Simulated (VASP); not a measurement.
RaSe, 2 atoms in the cell. It takes space group F-43m (No. 216, cubic). The conventional cell has a = 7.851 Å, b = 7.851 Å, c = 7.851 Å, α = 90.00°, β = 90.00°, γ = 90.00°. Within 4.5 Å of Ra (site symmetry -43m) lie 4 Se at 3.40 Å. Se (site symmetry -43m) has 4 Ra at 3.40 Å within 4.5 Å. 

- Program: VASP 6.6.1
- Task: single point
- Functional: PBE
- Potentials or basis: VASP PAW PBE potentials, release 64 (Ra_sv, Se)
- Cutoff: 500 eV
- k mesh: 4 × 4 × 4
- Occupations: gaussian, width 0.05 eV
- Spin: no spin polarisation
- Dipole correction: no
- Further INCAR settings: ALGO = Normal; EDIFF = 1e-06; NBANDS = 15

Potentials or basis: VASP PAW PBE potentials, release 64 (Ra_sv, Se).

Run with:

```console
$ cat potpaw_PBE.64/Ra_sv/POTCAR potpaw_PBE.64/Se/POTCAR > POTCAR
$ mpirun -np 1 vasp_std > vasp.out
```

Hardware: 1 thread of Intel(R) Xeon(R) Platinum 8259CL CPU @ 2.50GHz (Skylake/Cascade Lake) (shared host).

**Question.** How long does it take, and how much memory?

**Answer.** Wall time 28 s on 1 thread of Intel(R) Xeon(R) Platinum 8259CL CPU @ 2.50GHz (Skylake/Cascade Lake), on a shared host, peak memory 0.24 GiB. Counts: scf iterations 14, k points 8.
